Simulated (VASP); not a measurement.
# I (Fm-3m) in VASP: further runs

I is run at these levels: PBE; tasks: electric field gradients, density of states.

Everything below comes from runs of VASP 6.6.1. Logs are shortened: lines on timing, memory, paths and dates and some standing lists are left out, and cuts for length are marked.

## (1) The cell of the first run

It takes space group Fm-3m (No. 225, cubic). The conventional cell has a = 5.303 Å, b = 5.303 Å, c = 5.303 Å, α = 90.00°, β = 90.00°, γ = 90.00°. Within 4.9 Å of I (site symmetry m-3m) lie 12 I at 3.75 Å.

## (2) Electric field gradients, PBE (volume scaled by 1.06)

File INCAR:

```
SYSTEM = I
PREC = Accurate ; ENCUT = 520
EDIFF = 1E-8 ; ISMEAR = -1
SIGMA = 0.08 ; LREAL = .FALSE.
LASPH = .TRUE. ; NELM = 80
ALGO = Normal ; ISIF = 2
LWAVE = .FALSE. ; LCHARG = .FALSE.
GGA = PE ; LEFG = .TRUE.
NBANDS = 10
```

File KPOINTS:

```
Automatic mesh
0
G
  14 14 14
  0 0 0
```

File POSCAR:

```
I
1.0
    0.0000000000      2.6515966044      2.6515966044
    2.6515966044      0.0000000000      2.6515966044
    2.6515966044      2.6515966044      0.0000000000
I
1
Direct
    0.0000000000      0.0000000000      0.0000000000
```

Potentials or basis: VASP PAW PBE potentials, release 64 (I).

Run with:

```console
$ cat potpaw_PBE.64/I/POTCAR > POTCAR
$ mpirun -np 1 vasp_std > vasp.out
```

OUTCAR:

```text
SYSTEM = I
   PREC = Accurate
   ENCUT = 520
   EDIFF = 1E-8
   ISMEAR = -1
   LREAL = .FALSE.
   LASPH = .TRUE.
   NELM = 80
   ISIF = 2
   GGA = PE

 ion  position               nearest neighbor table
   1  0.000  0.000  0.000-

  LATTYP: Found a face centered cubic cell.
 ALAT       =     5.3031932088

  Lattice vectors:

 A1 = (   0.0000000000,   2.6515966044,   2.6515966044)
 A2 = (   2.6515966044,   0.0000000000,   2.6515966044)
 A3 = (   2.6515966044,   2.6515966044,   0.0000000000)

Analysis of symmetry for initial positions (statically):
=====================================================================
 Subroutine PRICEL returns:
 Original cell was already a primitive cell.

 Routine SETGRP: Setting up the symmetry group for a
 face centered cubic supercell.

 Subroutine GETGRP returns: Found 48 space group operations
 (whereof 48 operations were pure point group operations)
 out of a pool of 48 trial point group operations.

The static configuration has the point symmetry O_h .

Analysis of symmetry for dynamics (positions and initial velocities):
=====================================================================
 Subroutine PRICEL returns:
 Original cell was already a primitive cell.

 Routine SETGRP: Setting up the symmetry group for a
 face centered cubic supercell.

 Subroutine GETGRP returns: Found 48 space group operations
 (whereof 48 operations were pure point group operations)
 out of a pool of 48 trial point group operations.

The dynamic configuration has the point symmetry O_h .

 Subroutine INISYM returns: Found 48 space group operations
 (whereof 48 operations are pure point group operations),
 and found     1 'primitive' translations

----------------------------------------------------------------------------------------

                                     Primitive cell

  volume of cell :      37.2866

  direct lattice vectors                    reciprocal lattice vectors
     0.000000000  2.651596604  2.651596604    -0.188565636  0.188565636  0.188565636
     2.651596604  0.000000000  2.651596604     0.188565636 -0.188565636  0.188565636
     2.651596604  2.651596604  0.000000000     0.188565636  0.188565636 -0.188565636

  length of vectors
     3.749923880  3.749923880  3.749923880     0.326605262  0.326605262  0.326605262

  position of ions in fractional coordinates (direct lattice)
     0.000000000  0.000000000  0.000000000

  ion indices of the primitive-cell ions
   primitive index   ion index
                 1           1

----------------------------------------------------------------------------------------

 KPOINTS: Automatic mesh

Automatic generation of k-mesh.
 Grid dimensions read from file:
 generate k-points for:   14   14   14

 Generating k-lattice:

  Cartesian coordinates                     Fractional coordinates (reciprocal lattice)
    -0.013468974  0.013468974  0.013468974     0.071428571  0.000000000  0.000000000
     0.013468974 -0.013468974  0.013468974     0.000000000  0.071428571  0.000000000
     0.013468974  0.013468974 -0.013468974     0.000000000  0.000000000  0.071428571

  Length of vectors
     0.023328947  0.023328947  0.023328947

  Shift w.r.t. Gamma in fractional coordinates (k-lattice)
     0.000000000  0.000000000  0.000000000

 Subroutine IBZKPT returns following result:
 ===========================================

 Found    104 irreducible k-points:

 Following reciprocal coordinates:
            Coordinates               Weight
  0.000000  0.000000  0.000000      1.000000
  0.071429  0.000000  0.000000      8.000000
  0.142857  0.000000  0.000000      8.000000
  0.214286  0.000000  0.000000      8.000000
  0.285714  0.000000  0.000000      8.000000
  0.357143  0.000000  0.000000      8.000000
[... 16 lines left out ...]
  0.214286  0.142857  0.000000     24.000000
  0.285714  0.142857  0.000000     24.000000
 [... further k-points ...]
   k-points           NKPTS =    104   k-points in BZ     NKDIM =    104   number of bands    NBANDS=     10
   number of dos      NEDOS =    301   number of ions     NIONS =      1
   total plane-waves  NPLWV =  21952
   dimension x,y,z NGX =    28 NGY =   28 NGZ =   28
   dimension x,y,z NGXF=    56 NGYF=   56 NGZF=   56
   ions per type =               1
   NGX,Y,Z   is equivalent  to a cutoff of  12.41, 12.41, 12.41 a.u.
   NGXF,Y,Z  is equivalent  to a cutoff of  24.83, 24.83, 24.83 a.u.
 SYSTEM =  I
   PREC   = accura    normal or accurate (medium, high low for compatibility)
   ISTART =      0    job   : 0-new  1-cont  2-samecut
   ICHARG =      2    charge: 1-file 2-atom 10-const
   ISPIN  =      1    spin polarized calculation?
   LNONCOLLINEAR =      F non collinear calculations
   LSORBIT =      F    spin-orbit coupling
   LASPH  =      T    aspherical Exc in radial PAW
   ENCUT  =  520.0 eV  38.22 Ry    6.18 a.u.   6.97  6.97  6.97*2*pi/ulx,y,z
   NELM   =     80;   NELMIN=  2; NELMDL= -5     # of ELM steps
   EDIFF  = 0.1E-07   stopping-criterion for ELM
   LREAL  =      F    real-space projection
   EDIFFG = 0.1E-06   stopping-criterion for IOM
   NSW    =      0    number of steps for IOM
   IBRION =     -1    ionic relax: 0-MD 1-quasi-New 2-CG
   NFREE  =      0    steps in history (QN), initial steepest desc. (CG)
   ISIF   =      2    stress and relaxation
   ISYM   =      2    0-nonsym 1-usesym 2-fastsym
   POTIM  = 0.5000    time-step for ionic-motion
   TEBEG  =    0.0;   TEEND  =   0.0 temperature during run
   PSTRESS=    0.0 pullay stress
   NELECT =       7.0000    total number of electrons
   NUPDOWN=      -1.0000    fix difference up-down
   EMIN   =  10.00;   EMAX   =-10.00  energy-range for DOS
   EFERMI =   0.00;   METHOD = LEGACY
   ISMEAR =    -1;   SIGMA  =   0.08  broadening in eV -4-tet -1-fermi 0-gaus
   EFERMI_NEDOS =   21; number of points for ismear=-14 and -15
   IALGO  =     38    algorithm
   IMIX   =      4    mixing-type and parameters
     AMIX     =   0.40;   BMIX     =  1.00
     AMIX_MAG =   1.60;   BMIX_MAG =  1.00
  volume/ion in A,a.u.               =      37.29       251.62
  Fermi-wavevector in a.u.,A,eV,Ry     =   0.937397  1.771423 11.955609  0.878712
  Thomas-Fermi vector in A             =   2.064503
   LORBIT       =      0    0 simple, 1 ext, 2 COOP (PROOUT), +10 PAW based schemes
   GGA     = PE    functional components
   LHFCALC =     F    Hartree Fock is set to
   AEXX    =    0.0000 exact exchange contribution
   IVDW    =     0    specifies the selected vdW correction
   LEPSILON=     F    determine dielectric tensor
   LRPA    =     F    only Hartree local field effects (RPA)
 non-spin polarized calculation
  energy-cutoff  :      520.00
  volume of cell :       37.29
 maximum number of plane-waves:      1020
   NGX = 13   NGY = 13   NGZ = 13

 number of electron       7.0000001 magnetization

 Free energy of the ion-electron system (eV)
  ---------------------------------------------------
  ext. energy  EPLUGINS =         0.00000000
  ---------------------------------------------------
  free energy    TOTEN  =        -1.04678654 eV

  energy without entropy =       -1.00885087  energy(sigma->0) =       -1.02781871

 E-fermi :   3.7121     XC(G=0):  -8.8297

 val. band max:        3.7119886728   @ k =   0.2143   0.2143   0.0000
 cond. band min:       3.7453493280   @ k =  -0.2857   0.0714   0.0000
 fundamental gap:      0.0333606552
 Fermi energy:         3.7120782592

 k-point     1 :       0.0000    0.0000    0.0000
  band No.  band energies     occupation
      1      -9.3263      2.00000
      2       4.5872      0.00004
      3       4.5872      0.00004
      4       4.5872      0.00004
      5      10.5609      0.00000
      6      13.3760      0.00000
      7      13.3760      0.00000
      8      13.3760      0.00000
      9      15.6004      0.00000
     10      16.9070      0.00000

 k-point     2 :       0.0714    0.0000    0.0000
  band No.  band energies     occupation
      1      -9.2781      2.00000
      2       4.2125      0.00383
      3       4.5502      0.00006
      4       4.5502      0.00006
      5      10.8629      0.00000
      6      13.0818      0.00000
      7      13.4784      0.00000
      8      13.4784      0.00000
      9      16.1993      0.00000
     10      16.4904      0.00000

 k-point     3 :       0.1429    0.0000    0.0000
  band No.  band energies     occupation
      1      -9.1382      2.00000
      2       3.3197      1.98529
      3       4.4499      0.00020
      4       4.4499      0.00020
      5      11.2729      0.00000
      6      12.9918      0.00000
      7      13.7013      0.00000
      8      13.7013      0.00000
      9      15.9257      0.00000
     10      15.9257      0.00000

 k-point     4 :       0.2143    0.0000    0.0000
  band No.  band energies     occupation
      1      -8.9211      2.00000
      2       2.2540      2.00000
      3       4.3135      0.00109
      4       4.3135      0.00109
      5      11.1022      0.00000
      6      13.7486      0.00000
      7      13.7486      0.00000
      8      13.8156      0.00000
      9      15.8643      0.00000
     10      15.8643      0.00000

 k-point     5 :       0.2857    0.0000    0.0000
  band No.  band energies     occupation
      1      -8.6552      2.00000
      2       1.2283      2.00000
      3       4.1722      0.00634
      4       4.1722      0.00634
      5      10.7591      0.00000
      6      13.4827      0.00000
      7      13.4827      0.00000
      8      14.8892      0.00000
      9      16.2311      0.00000
     10      16.4874      0.00000

 k-point     6 :       0.3571    0.0000    0.0000
  band No.  band energies     occupation
      1      -8.3865      2.00000
      2       0.3767      2.00000
      3       4.0526      0.02794
      4       4.0526      0.02794
      5      10.4829      0.00000
      6      13.1625      0.00000
      7      13.1625      0.00000
      8      15.1251      0.00000
      9      16.8927      0.00000
     10      17.5231      0.00000
[... 183 lines left out ...]
 k-point    21 :      -0.0714    0.0714    0.0000
  band No.  band energies     occupation
      1      -9.1993      2.00000
      2       3.7656      0.67733
      3       4.3244      0.00095
      4       4.5623      0.00005
      5      11.2673      0.00000
      6      12.7140      0.00000
      7      13.5594      0.00000
      8      13.8153      0.00000
      9      15.7056      0.00000
     10      16.4159      0.00000

 k-point    22 :       0.1429    0.1429    0.0000
  band No.  band energies     occupation
      1      -9.0752      2.00000
      2       3.4311      1.94205
      3       4.1316      0.01050
      4       4.1316      0.01050
      5      11.8088      0.00000
      6      11.8847      0.00000
      7      14.2919      0.00000
      8      14.2919      0.00000
      9      14.4542      0.00000
     10      17.2362      0.00000

 k-point    23 :       0.2143    0.1429    0.0000
  band No.  band energies     occupation
      1      -8.9137      2.00000
      2       2.7311      1.99999
      3       3.9377      0.11248
      4       3.9877      0.06180
      5      11.5258      0.00000
      6      12.0572      0.00000
      7      13.8054      0.00000
      8      14.6521      0.00000
      9      15.2254      0.00000
     10      17.2483      0.00000

 k-point    24 :       0.2857    0.1429    0.0000
  band No.  band energies     occupation
      1      -8.6872      2.00000
      2       1.8401      2.00000
      3       3.7728      0.63796
      4       3.8051      0.47619
      5      11.2420      0.00000
      6      12.3522      0.00000
      7      13.4439      0.00000
      8      14.6705      0.00000
      9      16.4389      0.00000
     10      17.5579      0.00000

 [... further k-points ...]
[... 5 lines left out ...]
  --------------------------------------------------------------------------------------
  -------------------------------------------------------------------------------------
  Total       -0.2630715     -0.2630715     -0.2630715      0.0000000      0.0000000      0.0000000
  in kB      -11.3039958    -11.3039958    -11.3039958      0.0000000      0.0000000      0.0000000
  external PRESSURE =     -11.3039958 kB  Pullay stress =       0.0000000 kB

 VOLUME and BASIS-vectors are now :
 -----------------------------------------------------------------------------
  energy-cutoff  :      520.00
  volume of cell :       37.29
      direct lattice vectors                 reciprocal lattice vectors
     0.000000000  2.651596604  2.651596604    -0.188565636  0.188565636  0.188565636
     2.651596604  0.000000000  2.651596604     0.188565636 -0.188565636  0.188565636
     2.651596604  2.651596604  0.000000000     0.188565636  0.188565636 -0.188565636

 POSITION                                       TOTAL-FORCE (eV/Angst)
 -----------------------------------------------------------------------------------
      0.00000      0.00000      0.00000         0.000000      0.000000     -0.000000
 -----------------------------------------------------------------------------------
    total drift:                                0.000000      0.000000      0.000000

  FREE ENERGIE OF THE ION-ELECTRON SYSTEM (eV)
  ---------------------------------------------------
  free  energy   TOTEN  =        -1.0467865440 eV

  energy  without entropy=       -1.0088508661  energy(sigma->0) =       -1.02781871

 Electric field gradients (V/A^2)
---------------------------------------------------------------------
 ion       V_xx      V_yy      V_zz      V_xy      V_xz      V_yz
---------------------------------------------------------------------
   1      -0.000     0.000     0.000     0.000     0.000     0.000
---------------------------------------------------------------------

 Electric field gradients after diagonalization (V/A^2)
 (convention: |V_zz| > |V_xx| > |V_yy|)
----------------------------------------------------------------------
 ion       V_xx      V_yy      V_zz     asymmetry (V_yy - V_xx)/ V_zz
----------------------------------------------------------------------
   1      -0.000    -0.000     0.001       0.000
----------------------------------------------------------------------

           NMR quadrupolar parameters

 Cq : quadrupolar parameter    Cq=e*Q*V_zz/h
 eta: asymmetry parameters     (V_yy - V_xx)/ V_zz
 Q  : nuclear electric quadrupole moment in mb (millibarn)
----------------------------------------------------------------------
 ion       Cq(MHz)       eta       Q (mb)
----------------------------------------------------------------------
   1       0.000       0.000       1.000
----------------------------------------------------------------------
```

Run time: 24 s. Hardware: 1 thread of Intel Xeon Platinum 8375C at 2.90GHz (Ice Lake), shared host; peak memory 0.18 GiB.

Results:

```
Free energy : -1.0468 eV
Pressure    : -1.1 GPa
```

Caveat: the cell differs from its parent crystal (volume scaled by 1.06); without QUAD_EFG the Cq values of the log hold for a quadrupole moment of 1 mb, not for the nuclei; spin-orbit coupling is left out, which moves the levels of the heavy elements; an odd number of electrons without spin polarisation forces a metal; a magnetic or distorted state may lie lower.

## (3) Density of states, PBE

This run uses another cell than the first one, of 35.18 Å³/atom, 0.943 times its volume.

File POSCAR:

```
I
1.0
    0.0000000000      2.6005916619      2.6005916619
    2.6005916619      0.0000000000      2.6005916619
    2.6005916619      2.6005916619      0.0000000000
I
1
Direct
    0.0000000000      0.0000000000      0.0000000000
```

File INCAR.step1:

```
SYSTEM = I
PREC = Accurate
ENCUT = 520
EDIFF = 1E-6
ISMEAR = -1
SIGMA = 0.08
LREAL = .False.
LASPH = .True.
NELM = 80
ALGO = Normal
ISIF = 2
LWAVE = .False.
LCHARG = .True.
GGA = PE
NBANDS = 10
```

File KPOINTS.step1:

```
regular mesh
0
Gamma
  14 14 14
  0 0 0
```

File INCAR.step2:

```
SYSTEM = I
PREC = Accurate
ENCUT = 520
EDIFF = 1E-6
ISMEAR = -5
SIGMA = 0.08
LREAL = .False.
LASPH = .True.
NELM = 80
ALGO = Normal
ISIF = 2
LWAVE = .False.
LCHARG = .False.
GGA = PE
LORBIT = 10
NEDOS = 1001
ICHARG = 11
```

File KPOINTS.step2:

```
regular mesh
0
Gamma
  21 21 21
  0 0 0
```

Potentials or basis: VASP PAW PBE potentials, release 64 (I).

Run with:

```console
$ cat potpaw_PBE.64/I/POTCAR > POTCAR
$ cp INCAR.step1 INCAR
$ cp KPOINTS.step1 KPOINTS
$ mpirun -np 1 vasp_std > vasp.out
$ cp INCAR.step2 INCAR
$ cp KPOINTS.step2 KPOINTS
$ mpirun -np 1 vasp_std > vasp.out
```

It took 47 s on 1 thread of Intel Xeon Platinum 8488C (Sapphire Rapids), shared host; peak memory 0.2 GiB.

Results (log left out):

| Property | Result |
| --- | --- |
| Valence electrons inside the program's atomic spheres | I 4.15 |

Levels at points of the mesh, in eV from the Fermi level:
```csv
k point,band 2,band 3,band 4,band 5,band 6,band 7
"(0.00, 0.00, 0.00)",0.99,0.99,0.99,7.16,9.66,9.66
```

Caveat: spin-orbit coupling is left out, which moves the levels of the heavy elements; an odd number of electrons without spin polarisation forces a metal; a magnetic or distorted state may lie lower; tetrahedron occupations give inexact forces and stress in metals.
